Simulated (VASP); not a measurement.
# TaO5 (F-43m) in VASP: relaxation of cell and atoms with PBE

Aim: the relaxation of cell and atoms of TaO5 with PBE.

Program: VASP 6.6.1. These are calculated values, not measurements. Logs are shortened: lines on timing, memory, paths and dates and some standing lists are left out, and cuts for length are marked.

### Step 1. The cell of the first run

Symmetry: F-43m, No. 216, cubic system. The conventional cell has a = 5.815 Å, b = 5.815 Å, c = 5.815 Å, α = 90.00°, β = 90.00°, γ = 90.00°. Ta (site symmetry -43m) has 16 O at 2.41 to 2.52 Å within 3.2 Å. O (site symmetry 3m) has 9 O at 2.03 to 2.41 Å and 3 Ta at 2.41 Å within 2.7 Å. O (site symmetry -43m) has 12 O at 2.41 Å and 4 Ta at 2.52 Å within 3.2 Å.

The cell was generated, and may not be a known phase.

### Step 2. Relaxation of cell and atoms, PBE

Contents of INCAR:

```
SYSTEM = TaO5
ALGO = Normal ; EDIFF = 1E-6
EDIFFG = -0.01 ; ENCUT = 600
GGA = PE ; IBRION = 2
ISIF = 3 ; ISMEAR = 0
LASPH = .True. ; LCHARG = .False.
LREAL = .False. ; LWAVE = .False.
NELM = 100 ; NSW = 100
PREC = Accurate ; SIGMA = 0.1
```

Contents of KPOINTS:

```
k-points
0
Gamma
  12 12 12
  0 0 0
```

Contents of POSCAR:

```
TaO5
1.0
    0.0000000000      2.9075898660      2.9075898660
    2.9075898660      0.0000000000      2.9075898660
    2.9075898660      2.9075898660      0.0000000000
Ta O
1 5
Direct
    0.5000000000      0.5000000000      0.5000000000
    0.1263519886      0.1263519886      0.6209440341
    0.1263519886      0.6209440341      0.1263519886
    0.7500000000      0.7500000000      0.7500000000
    0.1263519886      0.1263519886      0.1263519886
    0.6209440341      0.1263519886      0.1263519886
```

Potentials or basis: VASP PAW PBE potentials, release 64 (Ta_pv, O).

Started as:

```bash
> cat potpaw_PBE.64/Ta_pv/POTCAR potpaw_PBE.64/O/POTCAR > POTCAR
> mpirun -np 1 vasp_std > vasp.out
```

OUTCAR:

```text
SYSTEM = TaO5
   EDIFF = 1E-6
   EDIFFG = -0.01
   ENCUT = 600
   GGA = PE
   IBRION = 2
   ISIF = 3
   ISMEAR = 0
   LASPH = .True.
   LREAL = .False.
   NELM = 100
   NSW = 100
   PREC = Accurate

 ion  position               nearest neighbor table
   1  0.500  0.500  0.500-   2 2.41   3 2.41   2 2.41   6 2.41   3 2.41   6 2.41   5 2.41   5 2.41
                             5 2.41   2 2.41   3 2.41   6 2.41   4 2.52   4 2.52   4 2.52   4 2.52
   2  0.126  0.126  0.621-   1 2.41   1 2.41   1 2.41
   3  0.126  0.621  0.126-   1 2.41   1 2.41   1 2.41
   4  0.750  0.750  0.750-   1 2.52   1 2.52   1 2.52   1 2.52
   5  0.126  0.126  0.126-   1 2.41   1 2.41   1 2.41
   6  0.621  0.126  0.126-   1 2.41   1 2.41   1 2.41

  LATTYP: Found a face centered cubic cell.
 ALAT       =     5.8151797320

  Lattice vectors:

 A1 = (   0.0000000000,   2.9075898660,   2.9075898660)
 A2 = (   2.9075898660,   0.0000000000,   2.9075898660)
 A3 = (   2.9075898660,   2.9075898660,   0.0000000000)

Analysis of symmetry for initial positions (statically):
=====================================================================
 Subroutine PRICEL returns:
 Original cell was already a primitive cell.

 Routine SETGRP: Setting up the symmetry group for a
 face centered cubic supercell.

 Subroutine GETGRP returns: Found 24 space group operations
 (whereof 24 operations were pure point group operations)
 out of a pool of 48 trial point group operations.

The static configuration has the point symmetry T_d .

Analysis of symmetry for dynamics (positions and initial velocities):
=====================================================================
 Subroutine PRICEL returns:
 Original cell was already a primitive cell.

 Routine SETGRP: Setting up the symmetry group for a
 face centered cubic supercell.

 Subroutine GETGRP returns: Found 24 space group operations
 (whereof 24 operations were pure point group operations)
 out of a pool of 48 trial point group operations.

The dynamic configuration has the point symmetry T_d .

 Subroutine INISYM returns: Found 24 space group operations
 (whereof 24 operations are pure point group operations),
 and found     1 'primitive' translations

----------------------------------------------------------------------------------------

                                     Primitive cell

  volume of cell :      49.1620

  direct lattice vectors                    reciprocal lattice vectors
     0.000000000  2.907589866  2.907589866    -0.171963730  0.171963730  0.171963730
     2.907589866  0.000000000  2.907589866     0.171963730 -0.171963730  0.171963730
     2.907589866  2.907589866  0.000000000     0.171963730  0.171963730 -0.171963730

  length of vectors
     4.111953022  4.111953022  4.111953022     0.297849918  0.297849918  0.297849918

  position of ions in fractional coordinates (direct lattice)
     0.500000000  0.500000000  0.500000000
     0.126351989  0.126351989  0.620944034
     0.126351989  0.620944034  0.126351989
     0.750000000  0.750000000  0.750000000
     0.126351989  0.126351989  0.126351989
     0.620944034  0.126351989  0.126351989

  ion indices of the primitive-cell ions
   primitive index   ion index
                 1           1
                 2           2
                 3           3
                 4           4
                 5           5
                 6           6

----------------------------------------------------------------------------------------

 KPOINTS: k-points

Automatic generation of k-mesh.
 Grid dimensions read from file:
 generate k-points for:   12   12   12

 Generating k-lattice:

  Cartesian coordinates                     Fractional coordinates (reciprocal lattice)
    -0.014330311  0.014330311  0.014330311     0.083333333  0.000000000  0.000000000
     0.014330311 -0.014330311  0.014330311     0.000000000  0.083333333  0.000000000
     0.014330311  0.014330311 -0.014330311     0.000000000  0.000000000  0.083333333

  Length of vectors
     0.024820827  0.024820827  0.024820827

  Shift w.r.t. Gamma in fractional coordinates (k-lattice)
     0.000000000  0.000000000  0.000000000

 Subroutine IBZKPT returns following result:
 ===========================================

 Found     72 irreducible k-points:

 Following reciprocal coordinates:
            Coordinates               Weight
  0.000000  0.000000  0.000000      1.000000
  0.083333  0.000000  0.000000      8.000000
  0.166667  0.000000  0.000000      8.000000
  0.250000  0.000000  0.000000      8.000000
  0.333333  0.000000  0.000000      8.000000
  0.416667  0.000000  0.000000      8.000000
[... 16 lines left out ...]
  0.500000  0.166667  0.000000     24.000000
 -0.416667  0.166667  0.000000     24.000000
 [... further k-points ...]
   k-points           NKPTS =     72   k-points in BZ     NKDIM =     72   number of bands    NBANDS=     24
   number of dos      NEDOS =    301   number of ions     NIONS =      6
   total plane-waves  NPLWV =  46656
   dimension x,y,z NGX =    36 NGY =   36 NGZ =   36
   dimension x,y,z NGXF=    72 NGYF=   72 NGZF=   72
   ions per type =               1   5
   NGX,Y,Z   is equivalent  to a cutoff of  14.55, 14.55, 14.55 a.u.
   NGXF,Y,Z  is equivalent  to a cutoff of  29.11, 29.11, 29.11 a.u.
 SYSTEM =  TaO5
   PREC   = accura    normal or accurate (medium, high low for compatibility)
   ISTART =      0    job   : 0-new  1-cont  2-samecut
   ICHARG =      2    charge: 1-file 2-atom 10-const
   ISPIN  =      1    spin polarized calculation?
   LNONCOLLINEAR =      F non collinear calculations
   LSORBIT =      F    spin-orbit coupling
   LASPH  =      T    aspherical Exc in radial PAW
   ENCUT  =  600.0 eV  44.10 Ry    6.64 a.u.   8.21  8.21  8.21*2*pi/ulx,y,z
   NELM   =    100;   NELMIN=  2; NELMDL= -5     # of ELM steps
   EDIFF  = 0.1E-05   stopping-criterion for ELM
   LREAL  =      F    real-space projection
   EDIFFG = -.1E-01   stopping-criterion for IOM
   NSW    =    100    number of steps for IOM
   IBRION =      2    ionic relax: 0-MD 1-quasi-New 2-CG
   NFREE  =      1    steps in history (QN), initial steepest desc. (CG)
   ISIF   =      3    stress and relaxation
   ISYM   =      2    0-nonsym 1-usesym 2-fastsym
   POTIM  = 0.5000    time-step for ionic-motion
   TEBEG  =    0.0;   TEEND  =   0.0 temperature during run
   PSTRESS=    0.0 pullay stress
   NELECT =      41.0000    total number of electrons
   NUPDOWN=      -1.0000    fix difference up-down
   EMIN   =  10.00;   EMAX   =-10.00  energy-range for DOS
   EFERMI =   0.00;   METHOD = LEGACY
   ISMEAR =     0;   SIGMA  =   0.10  broadening in eV -4-tet -1-fermi 0-gaus
   EFERMI_NEDOS =   21; number of points for ismear=-14 and -15
   IALGO  =     38    algorithm
   IMIX   =      4    mixing-type and parameters
     AMIX     =   0.40;   BMIX     =  1.00
     AMIX_MAG =   1.60;   BMIX_MAG =  1.00
  volume/ion in A,a.u.               =       8.19        55.29
  Fermi-wavevector in a.u.,A,eV,Ry     =   1.540966  2.912003 32.308058  2.374575
  Thomas-Fermi vector in A             =   2.646978
   LORBIT       =      0    0 simple, 1 ext, 2 COOP (PROOUT), +10 PAW based schemes
   GGA     = PE    functional components
   LHFCALC =     F    Hartree Fock is set to
   AEXX    =    0.0000 exact exchange contribution
   IVDW    =     0    specifies the selected vdW correction
   LEPSILON=     F    determine dielectric tensor
   LRPA    =     F    only Hartree local field effects (RPA)
 conjugate gradient relaxation of ions
 non-spin polarized calculation
 Gauss-broadening in eV      SIGMA  =   0.10
  energy-cutoff  :      600.00
  volume of cell :       49.16
 maximum number of plane-waves:      1676
 NGX is ok and might be reduce to    36

--------------------------------------- Ionic step        1  -------------------------------------------

 number of electron      41.0000002 magnetization

 Free energy of the ion-electron system (eV)
  ---------------------------------------------------
  ext. energy  EPLUGINS =         0.00000000
  ---------------------------------------------------
  free energy    TOTEN  =       -34.70237490 eV

  energy without entropy =      -34.68218900  energy(sigma->0) =      -34.69228195

------------------------ aborting loop because EDIFF is reached ----------------------------------------

  FORCE on cell =-STRESS in cart. coord.  units (eV):
  Direction    XX          YY          ZZ          XY          YZ          ZX
  --------------------------------------------------------------------------------------
  -------------------------------------------------------------------------------------
  Total       -0.0916515     -0.0916515     -0.0916515      0.0000000      0.0000000     -0.0000000
  in kB       -2.9869016     -2.9869016     -2.9869016      0.0000000      0.0000000     -0.0000000
  external PRESSURE =      -2.9869016 kB  Pullay stress =       0.0000000 kB
[... 65 lines left out ...]
  energy  without entropy=      -34.6822814044  energy(sigma->0) =      -34.69233849

--------------------------------------- Ionic step        3  -------------------------------------------

 number of electron      41.0000002 magnetization

 Free energy of the ion-electron system (eV)
  ---------------------------------------------------
  ext. energy  EPLUGINS =         0.00000000
  ---------------------------------------------------
  free energy    TOTEN  =       -34.70249536 eV

  energy without entropy =      -34.68233357  energy(sigma->0) =      -34.69241447

 E-fermi :   5.5577     XC(G=0): -13.0701

 val. band max:        5.5545031503   @ k =   0.1667   0.1667   0.0000
 cond. band min:       5.5777845466   @ k =  -0.4167   0.1667   0.0833
 fundamental gap:      0.0232813962
 Fermi energy:         5.5577103490

 k-point     1 :       0.0000    0.0000    0.0000
  band No.  band energies     occupation
      1     -30.5589      2.00000
      2     -30.5589      2.00000
      3     -30.5589      2.00000
      4     -16.7226      2.00000
      5     -11.2161      2.00000
      6     -11.2161      2.00000
[... 637 lines left out ...]
     23       6.5734      0.00000
     24       7.9655      0.00000

 [... further k-points ...]

------------------------ aborting loop because EDIFF is reached ----------------------------------------

  FORCE on cell =-STRESS in cart. coord.  units (eV):
  Direction    XX          YY          ZZ          XY          YZ          ZX
  --------------------------------------------------------------------------------------
  -------------------------------------------------------------------------------------
  Total        0.0098368      0.0098368      0.0098368     -0.0000000     -0.0000000      0.0000000
  in kB        0.3209537      0.3209537      0.3209537     -0.0000000     -0.0000000      0.0000000
  external PRESSURE =       0.3209537 kB  Pullay stress =       0.0000000 kB
[... 21 lines left out ...]
  FREE ENERGIE OF THE ION-ELECTRON SYSTEM (eV)
  ---------------------------------------------------
  free  energy   TOTEN  =       -34.7024953644 eV

  energy  without entropy=      -34.6823335690  energy(sigma->0) =      -34.69241447

 reached required accuracy - stopping structural energy minimisation
```

Wall time 4 min (1 thread of Intel Xeon 8481C, shared host); peak memory 0.27 GiB.

What came out:

| Quantity | Value |
| --- | --- |
| Free energy | -34.7025 eV |
| Relaxed volume | 8.18 Å³/atom |
| Relaxed cell | a = 4.110 Å, b = 4.110 Å, c = 4.110 Å, α = 60.00°, β = 60.00°, γ = 60.00° |
| Space group after relaxing (to 0.1 Å) | F-43m (No. 216) |
| Energy gained by relaxing | 0.0 meV/atom |
| Ionic steps | 3 |
| Pressure after relaxing | 0.0 GPa |
| Band gap on the k mesh | zero (an odd number of electrons rules out a gap without spin polarisation) |

Step by step:
```tsv
step	energy change (eV)	largest force (eV/Å)	pressure (GPa)	volume (Å³)
1	0.0000	0.0367	-0.30	49.16
2	0.0000	0.0307	0.29	49.05
3	-0.0001	0.0012	0.03	49.10
```

Final structure:
```
CELL_PARAMETERS angstrom
0.00000 2.90646 2.90646
2.90646 0.00000 2.90646
2.90646 2.90646 0.00000
ATOMIC_POSITIONS crystal
Ta 0.50000 0.50000 0.50000
O 0.12644 0.12644 0.62067
O 0.12644 0.62067 0.12644
O 0.75000 0.75000 0.75000
O 0.12644 0.12644 0.12644
O 0.62067 0.12644 0.12644
```

Levels at points of the mesh, in eV from the Fermi level:
```csv
k point,band 19,band 20,band 21,band 22,band 23,band 24
"(0.00, 0.00, 0.00)",0.31,0.31,1.67,1.67,1.67,3.86
"(0.50, 0.00, 0.00)",-0.24,-0.24,0.35,1.07,1.07,2.08
"(0.50, 0.50, 0.00)",-0.84,-0.84,-0.81,1.08,1.08,2.75
```

Caveat: spin-orbit coupling is left out, which moves the levels of the heavy elements; an odd number of electrons without spin polarisation forces a metal; a magnetic or distorted state may lie lower.

The gap in the log of VASP goes by the Fermi energy; the results here count the filled bands.